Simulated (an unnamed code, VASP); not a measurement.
**One calculation of MgF2, two programs**

```
Mg F
1.0
     4.62202    0.00000    0.00000
     0.00000    4.62202    0.00000
     0.00000    0.00000    3.10703
Mg F
2 4
Direct
  0.00000 0.00000 0.00000
  0.50000 0.50000 0.50000
  0.30373 0.30373 0.00000
  0.19627 0.80373 0.50000
  0.80373 0.19627 0.50000
  0.69627 0.69627 0.00000
```

Change from the starting cell: uniaxial_z strain +2.0%.

Alike in both runs: task single point; functional PBE; k mesh 6 × 6 × 8; occupations fermi-dirac, width 0.02 eV; no spin polarisation.

```csv
,VASP,unnamed code
version,VASP 6.6.1,unnamed code
potentials or method,"VASP PAW PBE potentials, release 64 (Mg, F)","plane waves, PAW"
plane-wave cutoff (eV),600,420
valence electrons in the cell,32,48
```

VASP gave:

| Property | Result |
| --- | --- |
| gap on the k mesh at the Fermi level (eV) | 6.96 |
| pressure (GPa) | 1.6 |
| traceless stress, the component that is largest in VASP (GPa) | -1.50 |
| rms of the force components (eV/Å) | 0.010 |

Which values does the unnamed code return?

gap on the k mesh at the Fermi level (eV): 7.00; pressure (GPa): 2.6; traceless stress, the component that is largest in VASP (GPa): -1.42; rms of the force components (eV/Å): 0.011.

Atom by atom the forces differ by 0.001 eV/Å (rms over components). The functional is the same, so the differences come from potentials, cutoffs and numerics. VASP's potentials hold 32 valence electrons a cell and the unnamed code's 48, so a difference there can come from the potentials and not from the codes.

Run times:

- unnamed code: 1.8 s of wall time on 2 threads of an AMD EPYC 7R13 (Zen 3), started by `dft run input.yaml --threads 2 --pin off --max-ram 20275MiB --backend cpu --events-out ev --progress --plain --runs-dir out`.

Each time is that of a single run on a shared host, so it is rough. A run may also have computed things that aren't shown. The unnamed code was a development build. These times show the scale of the cost.
